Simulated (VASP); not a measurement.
# CoO (Fm-3m) in VASP: further runs

Aim: see how the results for CoO move with the level of theory and the settings. Levels: PBE, r2SCAN. Tasks: single point, relaxation of cell and atoms.

Program: VASP 6.6.1. These are calculated values, not measurements. Logs are shortened: lines on timing, memory, paths and dates and some standing lists are left out, and cuts for length are marked.

## 1. The cell of the first run

Symmetry: Fm-3m, No. 225, cubic system. The conventional cell has a = 4.291 Å, b = 4.291 Å, c = 4.291 Å, α = 90.00°, β = 90.00°, γ = 90.00°. Within 2.8 Å of Co (site symmetry m-3m) lie 6 O at 2.15 Å. Within 2.8 Å of O (site symmetry m-3m) lie 6 Co at 2.15 Å.

## 2. Single point, PBE, collinear spin, ferromagnetic start

Input file INCAR:

```
PREC = Accurate ; ENCUT = 1340
EDIFF = 1E-6 ; ISMEAR = -1
SIGMA = 0.05 ; LREAL = F
LASPH = T ; NELM = 200
ALGO = Normal ; ISIF = 2
LWAVE = F ; LCHARG = F
ISPIN = 2 ; MAGMOM = 2 0
LORBIT = 11 ; LMAXMIX = 4
GGA = PE ; NBANDS = 22
GGA_COMPAT = F
```

Input file KPOINTS:

```
regular mesh
0
Gamma
  11 11 11
```

Input file POSCAR:

```
CoO
1.0
    0.0000000000      2.1456179764      2.1456179764
    2.1456179764      0.0000000000      2.1456179764
    2.1456179764      2.1456179764      0.0000000000
Co O
1 1
Direct
    0.0000000000      0.0000000000      0.0000000000
    0.5000000000      0.5000000000      0.5000000000
```

Potentials or basis: VASP PAW PBE potentials, release 64 (Co_sv, O_h).

The run is started by

```
> cat potpaw_PBE.64/Co_sv/POTCAR potpaw_PBE.64/O_h/POTCAR > POTCAR
> mpirun -np 1 vasp_std > vasp.out
```

OUTCAR:

```text
PREC = Accurate
   ENCUT = 1340
   EDIFF = 1E-6
   ISMEAR = -1
   LREAL = F
   LASPH = T
   NELM = 200
   ISIF = 2
   ISPIN = 2
   LORBIT = 11
   GGA = PE

 ion  position               nearest neighbor table
   1  0.000  0.000  0.000-
   2  0.500  0.500  0.500-

  LATTYP: Found a face centered cubic cell.
 ALAT       =     4.2912359528

  Lattice vectors:

 A1 = (   0.0000000000,   2.1456179764,   2.1456179764)
 A2 = (   2.1456179764,   0.0000000000,   2.1456179764)
 A3 = (   2.1456179764,   2.1456179764,   0.0000000000)

Analysis of symmetry for initial positions (statically):
=====================================================================
 Subroutine PRICEL returns:
 Original cell was already a primitive cell.

 Routine SETGRP: Setting up the symmetry group for a
 face centered cubic supercell.

 Subroutine GETGRP returns: Found 48 space group operations
 (whereof 48 operations were pure point group operations)
 out of a pool of 48 trial point group operations.

The static configuration has the point symmetry O_h .

Analysis of symmetry for dynamics (positions and initial velocities):
=====================================================================
 Subroutine PRICEL returns:
 Original cell was already a primitive cell.

 Routine SETGRP: Setting up the symmetry group for a
 face centered cubic supercell.

 Subroutine GETGRP returns: Found 48 space group operations
 (whereof 48 operations were pure point group operations)
 out of a pool of 48 trial point group operations.

The dynamic configuration has the point symmetry O_h .

Analysis of structural, dynamic, and magnetic symmetry:
=====================================================================
 Subroutine PRICEL returns:
 Original cell was already a primitive cell.

 Routine SETGRP: Setting up the symmetry group for a
 face centered cubic supercell.

 Subroutine GETGRP returns: Found 48 space group operations
 (whereof 48 operations were pure point group operations)
 out of a pool of 48 trial point group operations.

The overall configuration has the point symmetry O_h .

 Subroutine INISYM returns: Found 48 space group operations
 (whereof 48 operations are pure point group operations),
 and found     1 'primitive' translations

----------------------------------------------------------------------------------------

                                     Primitive cell

  volume of cell :      19.7555

  direct lattice vectors                    reciprocal lattice vectors
     0.000000000  2.145617976  2.145617976    -0.233033096  0.233033096  0.233033096
     2.145617976  0.000000000  2.145617976     0.233033096 -0.233033096  0.233033096
     2.145617976  2.145617976  0.000000000     0.233033096  0.233033096 -0.233033096

  length of vectors
     3.034362042  3.034362042  3.034362042     0.403625162  0.403625162  0.403625162

  position of ions in fractional coordinates (direct lattice)
     0.000000000  0.000000000  0.000000000
     0.500000000  0.500000000  0.500000000

  ion indices of the primitive-cell ions
   primitive index   ion index
                 1           1
                 2           2

----------------------------------------------------------------------------------------

 KPOINTS: regular mesh

Automatic generation of k-mesh.
 Grid dimensions read from file:
 generate k-points for:   11   11   11

 Generating k-lattice:

  Cartesian coordinates                     Fractional coordinates (reciprocal lattice)
    -0.021184827  0.021184827  0.021184827     0.090909091  0.000000000  0.000000000
     0.021184827 -0.021184827  0.021184827     0.000000000  0.090909091  0.000000000
     0.021184827  0.021184827 -0.021184827     0.000000000  0.000000000  0.090909091

  Length of vectors
     0.036693197  0.036693197  0.036693197

  Shift w.r.t. Gamma in fractional coordinates (k-lattice)
     0.000000000  0.000000000  0.000000000

 Subroutine IBZKPT returns following result:
 ===========================================

 Found     56 irreducible k-points:

 Following reciprocal coordinates:
            Coordinates               Weight
  0.000000  0.000000  0.000000      1.000000
  0.090909  0.000000  0.000000      8.000000
  0.181818  0.000000  0.000000      8.000000
  0.272727  0.000000  0.000000      8.000000
  0.363636  0.000000  0.000000      8.000000
  0.454545  0.000000  0.000000      8.000000
[... 16 lines left out ...]
 -0.272727  0.181818  0.000000     24.000000
 -0.181818  0.181818  0.000000     12.000000
 [... further k-points ...]
   k-points           NKPTS =     56   k-points in BZ     NKDIM =     56   number of bands    NBANDS=     22
   number of dos      NEDOS =    301   number of ions     NIONS =      2
   total plane-waves  NPLWV =  46656
   dimension x,y,z NGX =    36 NGY =   36 NGZ =   36
   dimension x,y,z NGXF=    72 NGYF=   72 NGZF=   72
   ions per type =               1   1
   NGX,Y,Z   is equivalent  to a cutoff of  19.72, 19.72, 19.72 a.u.
   NGXF,Y,Z  is equivalent  to a cutoff of  39.45, 39.45, 39.45 a.u.
 SYSTEM =  unknown system
   PREC   = accura    normal or accurate (medium, high low for compatibility)
   ISTART =      0    job   : 0-new  1-cont  2-samecut
   ICHARG =      2    charge: 1-file 2-atom 10-const
   ISPIN  =      2    spin polarized calculation?
   LNONCOLLINEAR =      F non collinear calculations
   LSORBIT =      F    spin-orbit coupling
   LASPH  =      T    aspherical Exc in radial PAW
   ENCUT  = 1340.0 eV  98.49 Ry    9.92 a.u.   9.06  9.06  9.06*2*pi/ulx,y,z
   NELM   =    200;   NELMIN=  2; NELMDL= -5     # of ELM steps
   EDIFF  = 0.1E-05   stopping-criterion for ELM
   LREAL  =      F    real-space projection
   EDIFFG = 0.1E-04   stopping-criterion for IOM
   NSW    =      0    number of steps for IOM
   IBRION =     -1    ionic relax: 0-MD 1-quasi-New 2-CG
   NFREE  =      0    steps in history (QN), initial steepest desc. (CG)
   ISIF   =      2    stress and relaxation
   ISYM   =      2    0-nonsym 1-usesym 2-fastsym
   POTIM  = 0.5000    time-step for ionic-motion
   TEBEG  =    0.0;   TEEND  =   0.0 temperature during run
   PSTRESS=    0.0 pullay stress
   NELECT =      23.0000    total number of electrons
   NUPDOWN=      -1.0000    fix difference up-down
   EMIN   =  10.00;   EMAX   =-10.00  energy-range for DOS
   EFERMI =   0.00;   METHOD = LEGACY
   ISMEAR =    -1;   SIGMA  =   0.05  broadening in eV -4-tet -1-fermi 0-gaus
   EFERMI_NEDOS =   21; number of points for ismear=-14 and -15
   IALGO  =     38    algorithm
   IMIX   =      4    mixing-type and parameters
     AMIX     =   0.40;   BMIX     =  1.00
     AMIX_MAG =   1.60;   BMIX_MAG =  1.00
  volume/ion in A,a.u.               =       9.88        66.66
  Fermi-wavevector in a.u.,A,eV,Ry     =   1.722219  3.254522 40.355401  2.966038
  Thomas-Fermi vector in A             =   2.798325
   LORBIT       =     11    0 simple, 1 ext, 2 COOP (PROOUT), +10 PAW based schemes
   GGA     = PE    functional components
   LHFCALC =     F    Hartree Fock is set to
   AEXX    =    0.0000 exact exchange contribution
   IVDW    =     0    specifies the selected vdW correction
   LEPSILON=     F    determine dielectric tensor
   LRPA    =     F    only Hartree local field effects (RPA)
 spin polarized calculation
  energy-cutoff  :     1340.00
  volume of cell :       19.76
 maximum number of plane-waves:      2229
   NGX = 19   NGY = 19   NGZ = 19

 number of electron      23.0000002 magnetization       2.9580022

 Free energy of the ion-electron system (eV)
  ---------------------------------------------------
  ext. energy  EPLUGINS =         0.00000000
  ---------------------------------------------------
  free energy    TOTEN  =       -13.14109279 eV

  energy without entropy =      -13.10697709  energy(sigma->0) =      -13.12403494

 E-fermi :   8.9879     XC(G=0): -12.5645

 val. band max:        8.9815299336   @ k =   0.3636   0.2727   0.0909
 cond. band min:       8.9987710804   @ k =  -0.1818   0.2727   0.0909
 fundamental gap:      0.0172411468
 Fermi energy:         8.9878837624

 spin component 1

 k-point     1 :       0.0000    0.0000    0.0000
  band No.  band energies     occupation
      1     -87.9314      1.00000
      2     -51.1829      1.00000
      3     -51.1829      1.00000
      4     -51.1829      1.00000
      5     -11.0521      1.00000
      6       5.7053      1.00000
[... 14 lines left out ...]
     21      29.9161      0.00000
     22      33.4309      0.00000

 k-point     2 :       0.0909    0.0000    0.0000
  band No.  band energies     occupation
      1     -87.9312      1.00000
      2     -51.1855      1.00000
      3     -51.1833      1.00000
      4     -51.1833      1.00000
      5     -10.9702      1.00000
      6       5.0110      1.00000
[... 14 lines left out ...]
     21      31.0969      0.00000
     22      34.6521      0.00000

 k-point     3 :       0.1818    0.0000    0.0000
  band No.  band energies     occupation
      1     -87.9305      1.00000
      2     -51.1927      1.00000
      3     -51.1842      1.00000
      4     -51.1842      1.00000
      5     -10.7421      1.00000
      6       3.8005      1.00000
[... 14 lines left out ...]
     21      33.6686      0.00000
     22      36.7639      0.00000
[... 476 lines left out ...]
 k-point    23 :      -0.2727    0.1818    0.0000
  band No.  band energies     occupation
      1     -87.9286      1.00000
      2     -51.2068      1.00000
      3     -51.1937      1.00000
      4     -51.1867      1.00000
      5     -10.0762      1.00000
      6       1.9178      1.00000
[... 14 lines left out ...]
     21      36.3339      0.00000
     22      38.0115      0.00000

 k-point    24 :      -0.1818    0.1818    0.0000
  band No.  band energies     occupation
      1     -87.9294      1.00000
      2     -51.2011      1.00000
      3     -51.1908      1.00000
      4     -51.1852      1.00000
      5     -10.3409      1.00000
      6       2.4649      1.00000
[... 14 lines left out ...]
     21      36.2657      0.00000
     22      38.0624      0.00000

 [... further k-points ...]

 spin component 2

 k-point     1 :       0.0000    0.0000    0.0000
  band No.  band energies     occupation
      1     -84.8401      1.00000
      2     -48.1645      1.00000
      3     -48.1645      1.00000
      4     -48.1644      1.00000
      5     -10.5430      1.00000
      6       6.4780      1.00000
[... 14 lines left out ...]
     21      30.9208      0.00000
     22      34.3051      0.00000

 k-point     2 :       0.0909    0.0000    0.0000
  band No.  band energies     occupation
      1     -84.8398      1.00000
      2     -48.1676      1.00000
      3     -48.1649      1.00000
      4     -48.1649      1.00000
      5     -10.4586      1.00000
      6       5.7669      1.00000
[... 14 lines left out ...]
     21      31.9118      0.00000
     22      35.5731      0.00000

 k-point     3 :       0.1818    0.0000    0.0000
  band No.  band energies     occupation
      1     -84.8390      1.00000
      2     -48.1761      1.00000
      3     -48.1661      1.00000
      4     -48.1660      1.00000
      5     -10.2235      1.00000
      6       4.4690      1.00000
[... 14 lines left out ...]
     21      34.1999      0.00000
     22      37.7078      0.00000
[... 476 lines left out ...]
 k-point    23 :      -0.2727    0.1818    0.0000
  band No.  band energies     occupation
      1     -84.8369      1.00000
      2     -48.1928      1.00000
      3     -48.1772      1.00000
      4     -48.1689      1.00000
      5      -9.5293      1.00000
      6       2.5999      1.00000
[... 14 lines left out ...]
     21      36.7584      0.00000
     22      38.6037      0.00000

 k-point    24 :      -0.1818    0.1818    0.0000
  band No.  band energies     occupation
      1     -84.8377      1.00000
      2     -48.1862      1.00000
      3     -48.1737      1.00000
      4     -48.1672      1.00000
      5      -9.8065      1.00000
      6       3.2085      1.00000
[... 14 lines left out ...]
     21      36.8704      0.00000
     22      38.6199      0.00000

 [... further k-points ...]
[... 5 lines left out ...]
  --------------------------------------------------------------------------------------
  -------------------------------------------------------------------------------------
  Total       -0.7125361     -0.7125361     -0.7125361      0.0000000      0.0000000     -0.0000000
  in kB      -57.7870134    -57.7870134    -57.7870134      0.0000000      0.0000000     -0.0000000
  external PRESSURE =     -57.7870134 kB  Pullay stress =       0.0000000 kB

 VOLUME and BASIS-vectors are now :
 -----------------------------------------------------------------------------
  energy-cutoff  :     1340.00
  volume of cell :       19.76
      direct lattice vectors                 reciprocal lattice vectors
     0.000000000  2.145617976  2.145617976    -0.233033096  0.233033096  0.233033096
     2.145617976  0.000000000  2.145617976     0.233033096 -0.233033096  0.233033096
     2.145617976  2.145617976  0.000000000     0.233033096  0.233033096 -0.233033096

 POSITION                                       TOTAL-FORCE (eV/Angst)
 -----------------------------------------------------------------------------------
      0.00000      0.00000      0.00000        -0.000000      0.000000     -0.000000
      2.14562      2.14562      2.14562         0.000000     -0.000000      0.000000
 -----------------------------------------------------------------------------------
    total drift:                               -0.000000      0.000000      0.000000

  FREE ENERGIE OF THE ION-ELECTRON SYSTEM (eV)
  ---------------------------------------------------
  free  energy   TOTEN  =       -13.1410927919 eV

  energy  without entropy=      -13.1069770854  energy(sigma->0) =      -13.12403494

 total charge

# of ion       s       p       d       tot
------------------------------------------
    1        2.139   6.059   6.661  14.859
    2        1.040   2.296   0.000   3.336
--------------------------------------------------
tot          3.179   8.355   6.661  18.195

 magnetization (x)

# of ion       s       p       d       tot
------------------------------------------
    1        0.013   0.010   2.523   2.547
    2        0.026   0.208   0.000   0.235
--------------------------------------------------
tot          0.040   0.218   2.523   2.782
```

It took 3.4 min on 1 thread of AMD EPYC 7R13 (Zen 3), shared host; peak memory 0.3 GiB.

Results:

| Quantity | Value |
| --- | --- |
| Free energy | -13.1411 eV |
| Pressure | -5.8 GPa |
| Net moment | 2.96 μB per cell |
| Site moments | Co +2.55; O +0.23 μB |
| Valence electrons inside the program's atomic spheres | Co 14.86; O 3.34 |

Caveat: the cell stands under tension; a cell with one magnetic atom can't hold antiferromagnetic order, which such compounds often take; semilocal functionals often make such compounds metallic where correlation or magnetic order opens a gap, which also shifts bond lengths. With open d or f shells a metallic result of PBE can be an artefact of self-interaction; +U or a hybrid may open a gap.

(Continued in part 2 of 2.)
